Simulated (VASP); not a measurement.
Set up this calculation in VASP 6.6.1, as the native input.

| Property | Result |
| --- | --- |
| Task | single point |
| Functional | r2SCAN |
| Potentials or basis | VASP PAW PBE potentials, release 64 (Hf_pv, S) |
| Cutoff | 520 eV |
| k mesh | 12 × 12 × 4 |
| Occupations | gaussian, width 0.1 eV |
| Spin | no spin polarisation |
| Dipole correction | no |
| Further INCAR settings | ALGO = Normal; EDIFF = 1e-07; NBANDS = 35 |

Hf2S:

```
Hf S
1.0
     3.38783    0.00000    0.00000
    -1.69392    2.93395    0.00000
     0.00000    0.00000   11.80511
Hf S
4 2
Direct
  0.33333 0.66667 0.39938
  0.33333 0.66667 0.10062
  0.66667 0.33333 0.89938
  0.66667 0.33333 0.60062
  0.00000 0.00000 0.25000
  0.00000 0.00000 0.75000
```

The input as run:

POSCAR

```
Hf2S
1.0
    3.3878323371      0.0000000000      0.0000000000
   -1.6939161686      2.9339488677      0.0000000000
    0.0000000000      0.0000000000     11.8051064092
Hf S
4 2
Direct
    0.3333333333      0.6666666667      0.3993842924
    0.3333333333      0.6666666667      0.1006157076
    0.6666666667      0.3333333333      0.8993842924
    0.6666666667      0.3333333333      0.6006157076
    0.0000000000      0.0000000000      0.2500000000
    0.0000000000      0.0000000000      0.7500000000
```

INCAR.step1

```
SYSTEM = Hf2S
PREC = Accurate ; ENCUT = 520
ISMEAR = 0 ; SIGMA = 0.1
LREAL = .False. ; LASPH = .True.
NELM = 100 ; NBANDS = 35
GGA = PE ; ALGO = Normal
EDIFF = 1E-4 ; LWAVE = .True.
LCHARG = .False.
```

INCAR.step2

```
SYSTEM = Hf2S
PREC = Accurate ; ENCUT = 520
EDIFF = 1E-7 ; ISMEAR = 0
SIGMA = 0.1 ; LREAL = .False.
LASPH = .True. ; NELM = 100
ALGO = Normal ; ISIF = 2
LWAVE = .False. ; LCHARG = .False.
METAGGA = R2SCAN ; LMIXTAU = .True.
NBANDS = 35 ; ISTART = 1
```

KPOINTS

```
regular mesh
0
Gamma
  12 12 4
  0 0 0
```

Potentials or basis: VASP PAW PBE potentials, release 64 (Hf_pv, S).

Command:

```sh
$ cat potpaw_PBE.64/Hf_pv/POTCAR potpaw_PBE.64/S/POTCAR > POTCAR
$ cp INCAR.step1 INCAR
$ mpirun -np 1 vasp_std > vasp.out
$ cp INCAR.step2 INCAR
$ mpirun -np 1 vasp_std > vasp.out
```

It gave:

The pressure is -2.2 GPa. The largest force is 0.058 eV/Å. The band gap on the k mesh is zero (bands 26 and 27 overlap by 0.92 eV).

Caveat: the PAW data sets were made with another functional, which shifts forces and pressure a little; spin-orbit coupling is left out, which moves the levels of the heavy elements.

It took 10 min on 1 thread of Intel(R) Xeon(R) Platinum 8488C (Sapphire Rapids), with other jobs on the host, peak memory 0.39 GiB.
